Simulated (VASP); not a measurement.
# ErC3 (Amm2) in VASP: relaxation of cell and atoms with PBE

Aim: the relaxation of cell and atoms of ErC3 with PBE.

Program: VASP 6.6.1. These are calculated values, not measurements. Logs are shortened: lines on timing, memory, paths and dates and some standing lists are left out, and cuts for length are marked.

## 1. The cell of the first run

The structure is orthorhombic, space group Amm2 (No. 38). The conventional cell has a = 3.345 Å, b = 5.915 Å, c = 7.367 Å, α = 90.00°, β = 90.00°, γ = 90.00°. Er (site symmetry mm2) has 3 C at 1.78 to 2.29 Å within 2.4 Å. Within 2.4 Å of C (site symmetry mm2) lie 1 Er at 1.78 Å and 2 C at 2.36 Å. C (site symmetry m) has 1 C at 1.38 Å within 1.8 Å.

The cell was generated, and may not be a known phase.

## 2. Relaxation of cell and atoms, PBE

INCAR

```
PREC = Accurate ; ENCUT = 600
EDIFF = 1E-7 ; ISMEAR = 0
SIGMA = 0.2 ; LREAL = F
LASPH = T ; NELM = 200
ALGO = Normal ; ISIF = 3
LWAVE = F ; LCHARG = F
GGA = PE ; IBRION = 2
NSW = 36 ; EDIFFG = -0.08
GGA_COMPAT = F ; NELMIN = 4
LMAXMIX = 6
```

KPOINTS

```
regular mesh
0
Gamma
  6 4 4
```

POSCAR

```
ErC3
1.0
    3.3446133100      0.0000000000      0.0000000000
    0.0000000000      2.9572760000      3.6835450700
    0.0000000000     -2.9572760000      3.6835450700
Er C
1 3
Direct
    0.0000000000      0.1071073000      0.1071073000
    0.0000000000      0.8650825200      0.8650825200
    0.0000000000      0.6756337300      0.4420382600
    0.0000000000      0.4420382600      0.6756337300
```

Potentials or basis: VASP PAW PBE potentials, release 64 (Er_3, C), 4f in core.

Run with:

```
> cat potpaw_PBE.64/Er_3/POTCAR potpaw_PBE.64/C/POTCAR > POTCAR
> mpirun -np 1 vasp_std > vasp.out
```

OUTCAR:

```text
PREC = Accurate
   ENCUT = 600
   EDIFF = 1E-7
   ISMEAR = 0
   LREAL = F
   LASPH = T
   NELM = 200
   ISIF = 3
   GGA = PE
   IBRION = 2
   NSW = 36
   EDIFFG = -0.08
   NELMIN = 4

 ion  position               nearest neighbor table
   1  0.000  0.107  0.107-   2 1.78   3 2.29   4 2.29
   2  0.000  0.865  0.865-   1 1.78
   3  0.000  0.676  0.442-   4 1.38   1 2.29
   4  0.000  0.442  0.676-   3 1.38   1 2.29

  LATTYP: Found a base centered orthorhombic cell.
 ALAT       =     5.9145520000
 B/A-ratio  =     1.2455871789
 C/A-ratio  =     0.5654888671

  Lattice vectors:

 A1 = (   0.0000000000,   2.9572760000,  -3.6835450700)
 A2 = (   0.0000000000,   2.9572760000,   3.6835450700)
 A3 = (   3.3446133100,   0.0000000000,   0.0000000000)

Analysis of symmetry for initial positions (statically):
=====================================================================
 Subroutine PRICEL returns:
 Original cell was already a primitive cell.

 Routine SETGRP: Setting up the symmetry group for a
 base centered orthorhombic supercell.

 Subroutine GETGRP returns: Found  4 space group operations
 (whereof  4 operations were pure point group operations)
 out of a pool of  8 trial point group operations.

The static configuration has the point symmetry C_2v.

Analysis of symmetry for dynamics (positions and initial velocities):
=====================================================================
 Subroutine PRICEL returns:
 Original cell was already a primitive cell.

 Routine SETGRP: Setting up the symmetry group for a
 base centered orthorhombic supercell.

 Subroutine GETGRP returns: Found  4 space group operations
 (whereof  4 operations were pure point group operations)
 out of a pool of  8 trial point group operations.

The dynamic configuration has the point symmetry C_2v.

 Subroutine INISYM returns: Found  4 space group operations
 (whereof  4 operations are pure point group operations),
 and found     1 'primitive' translations

----------------------------------------------------------------------------------------

                                     Primitive cell

  volume of cell :      72.8675

  direct lattice vectors                    reciprocal lattice vectors
     3.344613310  0.000000000  0.000000000     0.298988226  0.000000000  0.000000000
     0.000000000  2.957276000  3.683545070     0.000000000  0.169074513  0.135738803
     0.000000000 -2.957276000  3.683545070     0.000000000 -0.169074513  0.135738803

  length of vectors
     3.344613310  4.723768159  4.723768159     0.298988226  0.216820695  0.216820695

  position of ions in fractional coordinates (direct lattice)
     0.000000000  0.107107300  0.107107300
     0.000000000  0.865082520  0.865082520
     0.000000000  0.675633730  0.442038260
     0.000000000  0.442038260  0.675633730

  ion indices of the primitive-cell ions
   primitive index   ion index
                 1           1
                 2           2
                 3           3
                 4           4

----------------------------------------------------------------------------------------

 KPOINTS: regular mesh

Automatic generation of k-mesh.
 Grid dimensions read from file:
 generate k-points for:    6    4    4

 Generating k-lattice:

  Cartesian coordinates                     Fractional coordinates (reciprocal lattice)
     0.049831371  0.000000000  0.000000000     0.166666667  0.000000000  0.000000000
     0.000000000  0.042268628  0.033934701     0.000000000  0.250000000 -0.000000000
     0.000000000 -0.042268628  0.033934701     0.000000000 -0.000000000  0.250000000

  Length of vectors
     0.049831371  0.054205174  0.054205174

  Shift w.r.t. Gamma in fractional coordinates (k-lattice)
     0.000000000  0.000000000  0.000000000

 Subroutine IBZKPT returns following result:
 ===========================================

 Found     28 irreducible k-points:

 Following reciprocal coordinates:
            Coordinates               Weight
  0.000000  0.000000  0.000000      1.000000
  0.166667  0.000000  0.000000      2.000000
  0.333333  0.000000  0.000000      2.000000
  0.500000  0.000000  0.000000      1.000000
  0.000000  0.250000 -0.000000      4.000000
  0.166667  0.250000 -0.000000      8.000000
[... 16 lines left out ...]
  0.333333 -0.250000  0.250000      4.000000
  0.500000 -0.250000  0.250000      2.000000
 [... further k-points ...]
   k-points           NKPTS =     28   k-points in BZ     NKDIM =     28   number of bands    NBANDS=     14
   number of dos      NEDOS =    301   number of ions     NIONS =      4
   total plane-waves  NPLWV =  44800
   dimension x,y,z NGX =    28 NGY =   40 NGZ =   40
   dimension x,y,z NGXF=    56 NGYF=   80 NGZF=   80
   ions per type =               1   3
   NGX,Y,Z   is equivalent  to a cutoff of  13.92, 14.08, 14.08 a.u.
   NGXF,Y,Z  is equivalent  to a cutoff of  27.84, 28.15, 28.15 a.u.
 SYSTEM =  unknown system
   PREC   = accura    normal or accurate (medium, high low for compatibility)
   ISTART =      0    job   : 0-new  1-cont  2-samecut
   ICHARG =      2    charge: 1-file 2-atom 10-const
   ISPIN  =      1    spin polarized calculation?
   LNONCOLLINEAR =      F non collinear calculations
   LSORBIT =      F    spin-orbit coupling
   LASPH  =      T    aspherical Exc in radial PAW
   ENCUT  =  600.0 eV  44.10 Ry    6.64 a.u.   6.68  9.43  9.43*2*pi/ulx,y,z
   NELM   =    200;   NELMIN=  4; NELMDL= -5     # of ELM steps
   EDIFF  = 0.1E-06   stopping-criterion for ELM
   LREAL  =      F    real-space projection
   EDIFFG = -.8E-01   stopping-criterion for IOM
   NSW    =     36    number of steps for IOM
   IBRION =      2    ionic relax: 0-MD 1-quasi-New 2-CG
   NFREE  =      1    steps in history (QN), initial steepest desc. (CG)
   ISIF   =      3    stress and relaxation
   ISYM   =      2    0-nonsym 1-usesym 2-fastsym
   POTIM  = 0.5000    time-step for ionic-motion
   TEBEG  =    0.0;   TEEND  =   0.0 temperature during run
   PSTRESS=    0.0 pullay stress
   NELECT =      21.0000    total number of electrons
   NUPDOWN=      -1.0000    fix difference up-down
   EMIN   =  10.00;   EMAX   =-10.00  energy-range for DOS
   EFERMI =   0.00;   METHOD = LEGACY
   ISMEAR =     0;   SIGMA  =   0.20  broadening in eV -4-tet -1-fermi 0-gaus
   EFERMI_NEDOS =   21; number of points for ismear=-14 and -15
   IALGO  =     38    algorithm
   IMIX   =      4    mixing-type and parameters
     AMIX     =   0.40;   BMIX     =  1.00
     AMIX_MAG =   1.60;   BMIX_MAG =  1.00
  volume/ion in A,a.u.               =      18.22       122.93
  Fermi-wavevector in a.u.,A,eV,Ry     =   1.081359  2.043473 15.909808  1.169338
  Thomas-Fermi vector in A             =   2.217374
   LORBIT       =      0    0 simple, 1 ext, 2 COOP (PROOUT), +10 PAW based schemes
   GGA     = PE    functional components
   LHFCALC =     F    Hartree Fock is set to
   AEXX    =    0.0000 exact exchange contribution
   IVDW    =     0    specifies the selected vdW correction
   LEPSILON=     F    determine dielectric tensor
   LRPA    =     F    only Hartree local field effects (RPA)
 conjugate gradient relaxation of ions
 non-spin polarized calculation
 Gauss-broadening in eV      SIGMA  =   0.20
  energy-cutoff  :      600.00
  volume of cell :       72.87
 maximum number of plane-waves:      2469
 NGX is ok and might be reduce to    28

--------------------------------------- Ionic step        1  -------------------------------------------

 number of electron      21.0000000 magnetization

 Free energy of the ion-electron system (eV)
  ---------------------------------------------------
  ext. energy  EPLUGINS =         0.00000000
  ---------------------------------------------------
  free energy    TOTEN  =       -21.81332182 eV

  energy without entropy =      -21.75934579  energy(sigma->0) =      -21.78633381

------------------------ aborting loop because EDIFF is reached ----------------------------------------

  FORCE on cell =-STRESS in cart. coord.  units (eV):
  Direction    XX          YY          ZZ          XY          YZ          ZX
  --------------------------------------------------------------------------------------
  -------------------------------------------------------------------------------------
  Total        2.3601118     -4.6880383     12.0023334      0.0000000      0.0000000      0.0000000
  in kB       51.8930743   -103.0784723    263.9018973      0.0000000      0.0000000      0.0000000
  external PRESSURE =      70.9054998 kB  Pullay stress =       0.0000000 kB
[... 95 lines left out ...]
  FREE ENERGIE OF THE ION-ELECTRON SYSTEM (eV)
  ---------------------------------------------------
  free  energy   TOTEN  =       -24.1203857370 eV

  energy  without entropy=      -24.0632687871  energy(sigma->0) =      -24.09182726

 E-fermi :   3.4375     XC(G=0):  -9.7911

 val. band max:        3.3961745929   @ k =   0.3333   0.2500  -0.0000
 cond. band min:       3.4556799012   @ k =   0.1667   0.2500  -0.0000
 fundamental gap:      0.0595053082
 Fermi energy:         3.4374732734

 k-point     1 :       0.0000    0.0000    0.0000
  band No.  band energies     occupation
      1     -21.0342      2.00000
      2     -20.8322      2.00000
      3     -20.8283      2.00000
      4     -16.8228      2.00000
      5      -8.0296      2.00000
      6      -4.3544      2.00000
      7      -3.1494      2.00000
      8      -2.4752      2.00000
      9      -1.8546      2.00000
     10       1.6478      2.00000
     11       2.7476      2.00000
     12       4.6192      0.00000
     13       6.8308      0.00000
     14       8.7650      0.00000
[... 375 lines left out ...]
 k-point    24 :       0.5000   -0.2500    0.2500
  band No.  band energies     occupation
      1     -21.0840      2.00000
      2     -21.0552      2.00000
      3     -20.8966      2.00000
      4     -16.6272      2.00000
      5      -8.4269      2.00000
      6      -4.1535      2.00000
      7      -3.4986      2.00000
      8      -1.3500      2.00000
      9      -0.8187      2.00000
     10       2.5057      2.00000
     11       2.7736      2.00000
     12       3.6298      0.17394
     13       4.5885      0.00000
     14       5.8410      0.00000

 [... further k-points ...]

[... ionic steps 4 to 25 ...]

--------------------------------------- Ionic step       26  -------------------------------------------

 number of electron      21.0000001 magnetization

------------------------ aborting loop because EDIFF is reached ----------------------------------------

  FORCE on cell =-STRESS in cart. coord.  units (eV):
  Direction    XX          YY          ZZ          XY          YZ          ZX
  --------------------------------------------------------------------------------------
  -------------------------------------------------------------------------------------
  Total        0.2044998      0.0567677     -0.0220933      0.0000000      0.0000000      0.0000000
  in kB        4.8598753      1.3490671     -0.5250414      0.0000000      0.0000000      0.0000000
  external PRESSURE =       1.8946337 kB  Pullay stress =       0.0000000 kB
[... 61 lines left out ...]
  energy  without entropy=      -28.3419715210  energy(sigma->0) =      -28.36742558

--------------------------------------- Ionic step       28  -------------------------------------------

 number of electron      21.0000002 magnetization

 Free energy of the ion-electron system (eV)
  ---------------------------------------------------
  ext. energy  EPLUGINS =         0.00000000
  ---------------------------------------------------
  free energy    TOTEN  =       -28.39341208 eV

  energy without entropy =      -28.34267836  energy(sigma->0) =      -28.36804522

 E-fermi :   2.2922     XC(G=0):  -9.1959

 val. band max:        2.2306485757   @ k =   0.1667   0.5000  -0.0000
 cond. band min:       2.3221859990   @ k =   0.5000   0.5000  -0.0000
 fundamental gap:      0.0915374233
 Fermi energy:         2.2921745946

 k-point     1 :       0.0000    0.0000    0.0000
  band No.  band energies     occupation
      1     -22.3313      2.00000
      2     -22.1471      2.00000
      3     -22.0799      2.00000
      4     -15.8385      2.00000
      5      -5.0000      2.00000
      6      -4.8405      2.00000
      7      -3.7009      2.00000
      8      -1.9960      2.00000
      9      -1.3761      2.00000
     10      -0.1061      2.00000
     11       1.7189      1.99995
     12       5.0421      0.00000
     13       5.0568      0.00000
     14       7.6618      0.00000
[... 375 lines left out ...]
 k-point    24 :       0.5000   -0.2500    0.2500
  band No.  band energies     occupation
      1     -22.5725      2.00000
      2     -22.1541      2.00000
      3     -22.0789      2.00000
      4     -15.6364      2.00000
      5      -5.6872      2.00000
      6      -4.9945      2.00000
      7      -3.3566      2.00000
      8      -1.7244      2.00000
      9      -0.2411      2.00000
     10       1.3001      2.00000
     11       1.9979      1.96255
     12       3.0489      0.00000
     13       4.7455      0.00000
     14       6.6048      0.00000

 [... further k-points ...]

------------------------ aborting loop because EDIFF is reached ----------------------------------------

  FORCE on cell =-STRESS in cart. coord.  units (eV):
  Direction    XX          YY          ZZ          XY          YZ          ZX
  --------------------------------------------------------------------------------------
  -------------------------------------------------------------------------------------
  Total        0.1826011      0.0038635     -0.0282588      0.0000000      0.0000000      0.0000000
  in kB        4.3300743      0.0916171     -0.6701091      0.0000000      0.0000000      0.0000000
  external PRESSURE =       1.2505274 kB  Pullay stress =       0.0000000 kB
[... 19 lines left out ...]
  FREE ENERGIE OF THE ION-ELECTRON SYSTEM (eV)
  ---------------------------------------------------
  free  energy   TOTEN  =       -28.3934120799 eV

  energy  without entropy=      -28.3426783616  energy(sigma->0) =      -28.36804522

 reached required accuracy - stopping structural energy minimisation
```

It took 6.8 min on 1 thread of AMD EPYC 9R45 (Zen 5), shared host; peak memory 0.2 GiB.

Results:

| Item | Value |
| --- | --- |
| Free energy | -28.3934 eV |
| Relaxed volume | 16.89 Å³/atom |
| Relaxed cell | a = 3.594 Å, b = 4.337 Å, c = 4.337 Å, α = 91.63°, β = 90.00°, γ = 90.00° |
| Space group after relaxing (to 0.1 Å) | Amm2 (No. 38) |
| Pressure after relaxing | 0.1 GPa |
| Largest force after relaxing | 0.050 eV/Å |
| Band gap on the k mesh | zero (an odd number of electrons rules out a gap without spin polarisation) |

Forces in eV/Å, atoms in the order of the input:
```
Er   0.000  0.000 -0.027
C    0.000  0.000  0.021
C    0.000  0.049  0.003
C    0.000 -0.049  0.003
```

Stress tensor (GPa, compression positive):
```
 0.43  0.00  0.00
 0.00  0.01  0.00
 0.00  0.00 -0.07
```

Final structure:
```
CELL_PARAMETERS angstrom
3.59407 0.00000 0.00000
0.00000 3.10970 3.02261
0.00000 -3.10970 3.02261
ATOMIC_POSITIONS crystal
Er 0.00000 0.17378 0.17378
C 0.00000 0.77299 0.77299
C 0.00000 0.68754 0.45556
C 0.00000 0.45556 0.68754
```

Levels at points of the mesh, in eV from the Fermi level:
```tsv
k point	band 7	band 8	band 9	band 10	band 11	band 12	band 13	band 14
(0.00, 0.00, 0.00)	-5.99	-4.29	-3.67	-2.40	-0.57	2.75	2.76	5.37
(0.50, 0.00, 0.00)	-5.80	-5.36	-3.32	-2.18	0.73	0.83	3.21	3.74
(0.00, 0.50, 0.00)	-4.30	-4.13	-1.90	-1.04	-0.49	2.81	3.26	3.45
(0.50, 0.50, 0.00)	-5.73	-3.59	-1.60	-0.80	0.03	1.62	2.29	2.88
(0.00, 0.50, 0.50)	-4.09	-3.76	-3.26	-0.60	-0.23	1.67	1.78	3.96
(0.50, 0.50, 0.50)	-5.33	-3.43	-2.80	-0.93	-0.80	-0.36	3.90	4.20
```

Caveat: spin-orbit coupling is left out, which moves the levels of the heavy elements; the 4f electrons are frozen in the core, so they carry no moment and show no levels; an odd number of electrons without spin polarisation forces a metal; a magnetic or distorted state may lie lower; the relaxation stopped at a loose force limit of 0.08 eV/Å, so its end isn't a converged minimum. Spin polarisation is off, so any magnetic state and its effect on volume and gap are missing.

The gap in the log of VASP goes by the Fermi energy; the results here count the filled bands.